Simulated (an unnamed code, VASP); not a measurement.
MoS2 in VASP and in the unnamed code

```
CELL_PARAMETERS angstrom
3.31605 0.00000 0.00000
-1.65802 2.87178 0.00000
0.00000 0.00000 5.49581
ATOMIC_POSITIONS crystal
Mo 0.00000 0.00000 0.50000
S 0.33333 0.66667 0.24106
S 0.66667 0.33333 0.75894
```

Alike in both runs: task single point; functional PBEsol; k mesh 18 × 18 × 10; occupations gaussian, width 0.15 eV; no spin polarisation.

|  | VASP | unnamed code |
| --- | --- | --- |
| version | VASP 6.6.1 | unnamed code |
| potentials or method | VASP PAW PBE potentials, release 64 (Mo_sv, S) | scalar-relativistic, plane waves, PAW |
| plane-wave cutoff (eV) | 520 | 420 |
| valence electrons in the cell | 26 | 26 |

VASP gave:

```
gap on the k mesh at the Fermi level (eV)                     : none
pressure (GPa)                                                : 1.5
traceless stress, the component that is largest in VASP (GPa) : 7.71
rms of the force components (eV/Å)                            : 0.497
```

Question: Which values does the unnamed code return?

Answer: gap on the k mesh at the Fermi level (eV): none; pressure (GPa): 1.5; traceless stress, the component that is largest in VASP (GPa): 7.64; rms of the force components (eV/Å): 0.495.

VASP's potentials were made for PBE, not for PBEsol. Atom by atom the forces differ by 0.002 eV/Å (rms over components). A gap of «none» marks a metal or a gap that the smearing closes.

Run times:

- unnamed code: 13 s of wall time on 1 thread of an Arm Neoverse V1, started by `dft run input.yaml --threads 1 --pin off --max-ram 2560MiB --backend cpu --events-out ev --progress --plain --runs-dir out`.

Each time is that of a single run on a host shared with other jobs, which can slow it. A run may also have computed things that aren't shown. The unnamed code was a development build. These times show the scale of the cost.
